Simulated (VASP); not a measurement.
# Zr (Fd-3m) in VASP: notebook, part 2 of 2

VASP 6.6.1. The steps go on from the part before.

### Step 6. Single point, PBE (volume scaled by 1.04)

File INCAR:

```
SYSTEM = Zr
PREC = Accurate
ENCUT = 520
EDIFF = 1E-7
ISMEAR = -1
SIGMA = 0.05
LREAL = .False.
LASPH = .True.
NELM = 100
ALGO = Normal
ISIF = 2
LWAVE = .False.
LCHARG = .False.
GGA = PE
NBANDS = 19
```

File KPOINTS:

```
Automatic mesh
0
Gamma
  10 10 10
  0 0 0
```

File POSCAR:

```
Zr
1.0
    0.0000000000      3.1799522930      3.1799522930
    3.1799522930      0.0000000000      3.1799522930
    3.1799522930      3.1799522930      0.0000000000
Zr
2
Direct
    0.0000000000      0.0000000000      0.0000000000
    0.2500000000      0.2500000000      0.2500000000
```

Potentials or basis: VASP PAW PBE potentials, release 64 (Zr_sv).

The run is started by

```console
$ cat potpaw_PBE.64/Zr_sv/POTCAR > POTCAR
$ mpirun -np 1 vasp_std > vasp.out
```

OUTCAR:

```text
SYSTEM = Zr
   PREC = Accurate
   ENCUT = 520
   EDIFF = 1E-7
   ISMEAR = -1
   LREAL = .False.
   LASPH = .True.
   NELM = 100
   ISIF = 2
   GGA = PE

 ion  position               nearest neighbor table
   1  0.000  0.000  0.000-   2 2.75   2 2.75   2 2.75   2 2.75
   2  0.250  0.250  0.250-   1 2.75   1 2.75   1 2.75   1 2.75

  LATTYP: Found a face centered cubic cell.
 ALAT       =     6.3599045860

  Lattice vectors:

 A1 = (   0.0000000000,   3.1799522930,   3.1799522930)
 A2 = (   3.1799522930,   0.0000000000,   3.1799522930)
 A3 = (   3.1799522930,   3.1799522930,   0.0000000000)

Analysis of symmetry for initial positions (statically):
=====================================================================
 Subroutine PRICEL returns:
 Original cell was already a primitive cell.

 Routine SETGRP: Setting up the symmetry group for a
 face centered cubic supercell.

 Subroutine GETGRP returns: Found 48 space group operations
 (whereof 24 operations were pure point group operations)
[... 161 lines left out ...]
  ---------------------------------------------------
  free energy    TOTEN  =       -12.24212084 eV

  energy without entropy =      -12.19751311  energy(sigma->0) =      -12.21981698

 E-fermi :   5.2653     XC(G=0):  -9.3714

 val. band max:        5.2629730827   @ k =   0.2000   0.1000   0.0000
 cond. band min:       5.2660926107   @ k =   0.4000   0.3000   0.1000
 fundamental gap:      0.0031195280
 Fermi energy:         5.2653452814

 k-point     1 :       0.0000    0.0000    0.0000
  band No.  band energies     occupation
      1     -43.6493      2.00000
      2     -43.1541      2.00000
      3     -21.9652      2.00000
      4     -21.9652      2.00000
      5     -21.9652      2.00000
      6     -21.0731      2.00000
[... 505 lines left out ...]
      6     -21.3197      2.00000
[... 11 lines left out ...]
     18       8.6203      0.00000
     19      10.5120      0.00000

 [... further k-points ...]

------------------------ aborting loop because EDIFF is reached ----------------------------------------

  FORCE on cell =-STRESS in cart. coord.  units (eV):
  Direction    XX          YY          ZZ          XY          YZ          ZX
  --------------------------------------------------------------------------------------
  -------------------------------------------------------------------------------------
  Total       -0.5323207     -0.5323207     -0.5323207      0.0000000     -0.0000000     -0.0000000
  in kB      -13.2614832    -13.2614832    -13.2614832      0.0000000     -0.0000000     -0.0000000
  external PRESSURE =     -13.2614832 kB  Pullay stress =       0.0000000 kB

 VOLUME and BASIS-vectors are now :
 -----------------------------------------------------------------------------
  energy-cutoff  :      520.00
  volume of cell :       64.31
      direct lattice vectors                 reciprocal lattice vectors
     0.000000000  3.179952293  3.179952293    -0.157235063  0.157235063  0.157235063
     3.179952293  0.000000000  3.179952293     0.157235063 -0.157235063  0.157235063
     3.179952293  3.179952293  0.000000000     0.157235063  0.157235063 -0.157235063

 POSITION                                       TOTAL-FORCE (eV/Angst)
 -----------------------------------------------------------------------------------
      0.00000      0.00000      0.00000        -0.000000     -0.000000     -0.000000
      1.58998      1.58998      1.58998         0.000000      0.000000      0.000000
 -----------------------------------------------------------------------------------
    total drift:                                0.000000      0.000000      0.000000

  FREE ENERGIE OF THE ION-ELECTRON SYSTEM (eV)
  ---------------------------------------------------
  free  energy   TOTEN  =       -12.2421208373 eV

  energy  without entropy=      -12.1975131129  energy(sigma->0) =      -12.21981698
```

OSZICAR:

```text
N       E                     dE             d eps       ncg     rms          rms(c)
DAV:   1     0.220579782826E+03    0.22058E+03   -0.12766E+04  1786   0.121E+03
DAV:   2     0.132403953831E+01   -0.21926E+03   -0.21549E+03  2115   0.347E+02
DAV:   3    -0.121158856868E+02   -0.13440E+02   -0.12859E+02  3297   0.629E+01
DAV:   4    -0.124764905488E+02   -0.36060E+00   -0.35958E+00  2232   0.105E+01
DAV:   5    -0.124875053831E+02   -0.11015E-01   -0.11007E-01  2573   0.137E+00    0.110E+01
DAV:   6    -0.122218353991E+02    0.26567E+00   -0.84127E-01  2046   0.515E+00    0.473E+00
DAV:   7    -0.122349312235E+02   -0.13096E-01   -0.26251E-01  3046   0.264E+00    0.143E+00
DAV:   8    -0.122428955477E+02   -0.79643E-02   -0.48502E-02  2260   0.169E+00    0.239E-01
DAV:   9    -0.122421031431E+02    0.79240E-03   -0.60706E-03  2097   0.495E-01    0.443E-02
DAV:  10    -0.122421202646E+02   -0.17122E-04   -0.11258E-04  2438   0.709E-02    0.703E-03
DAV:  11    -0.122421220385E+02   -0.17739E-05   -0.71526E-06  2542   0.180E-02    0.751E-03
DAV:  12    -0.122421207886E+02    0.12499E-05   -0.90720E-07  2060   0.975E-03    0.117E-03
DAV:  13    -0.122421208373E+02   -0.48688E-07   -0.40556E-08  1193   0.125E-03
   1 F= -.12242121E+02 E0= -.12219817E+02  d E =-.446077E-01
```

stdout:

```text
POSCAR found type information on POSCAR Zr
 POSCAR found :  1 types and       2 ions
 scaLAPACK will be used
 LDA part: xc-table for (Slater+PW92), standard interpolation
 POSCAR, INCAR and KPOINTS ok, starting setup
 FFT: planning ... GRIDC
 FFT: planning ... GRID_SOFT
 FFT: planning ... GRID
 WAVECAR not read
 entering main loop
```

Run time: 64 s. Hardware: 1 thread of Intel Xeon 6975P-C, shared host; peak memory 0.22 GiB.

What came out:

| Property | Result |
| --- | --- |
| Free energy | -12.2421 eV |
| Pressure | -1.3 GPa |
| Band gap on the k mesh | zero (band 12 reaches 5.32 eV, above the bottom of band 13 at 5.14 eV) |

### Step 7. Summary

| cell | gap on the mesh (eV) | pressure (GPa) |
| --- | --- | --- |
| a = 4.379 Å, angles 60.0°, 2 atoms | none | 1.7 |
| a = 4.409 Å, angles 60.0°, 2 atoms | none | 0.9 |
| a = 4.439 Å, angles 60.0°, 2 atoms | none | 0.1 |
| a = 4.468 Å, angles 60.0°, 2 atoms | none | -0.7 |
| a = 4.497 Å, angles 60.0°, 2 atoms | none | -1.3 |

Alike in all rows: task single point; level PBE; potentials or basis VASP PAW PBE potentials, release 64 (Zr_sv); no spin polarisation; k mesh 10 × 10 × 10; cutoff (eV) 520; smearing fermi-dirac 0.05 eV.

Total energies depend on the potentials used, so only differences within one code and one set of settings carry meaning.
